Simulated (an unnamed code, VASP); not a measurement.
Si: VASP beside the unnamed code

```
Si
1.0
     0.00000    2.77507    2.70080
     2.62653    0.00000    2.70080
     2.62653    2.77507    0.00000
Si
2
Direct
  0.50000 0.50000 0.50000
  0.75000 0.75000 0.75000
```

Change from the starting cell: strain +e along x and -e along y -0.0275, strain +e along z and -e/2 along x and y +0.0000.

Alike in both runs: task single point; functional LDA; k mesh 12 × 12 × 12; occupations gaussian, width 0.05 eV; no spin polarisation.

```csv
,VASP,unnamed code
version,VASP 6.6.1,unnamed code
potentials or method,"VASP PAW LDA potentials, release 64 (Si), cutoff 520 eV","scalar-relativistic, plane waves, PAW"
valence electrons in the cell,8,8
```

```tsv
	VASP	unnamed code	unnamed code less VASP
gap on the k mesh at the Fermi level (eV)	none	none	-
pressure (GPa)	0.1	0.0	-0.06
traceless stress, the component that is largest in VASP (GPa)	-2.76	-2.76	0.000
```

LDA's correlation is that of Perdew and Zunger in VASP and of Perdew and Wang (1992) in the unnamed code. A gap of «none» marks a metal or a gap that the smearing closes.

Time and hardware:

- unnamed code: 2.7 s of wall time on 1 thread of an AMD EPYC 9R45 (Zen 5), started by `dft run input.yaml --threads 1 --pin off --max-ram 2048MiB --backend cpu --events-out ev --progress --plain --runs-dir out`.

Each run was timed once on a shared host, so it is rough. A time includes anything else that the run computed. The unnamed code was a development build.
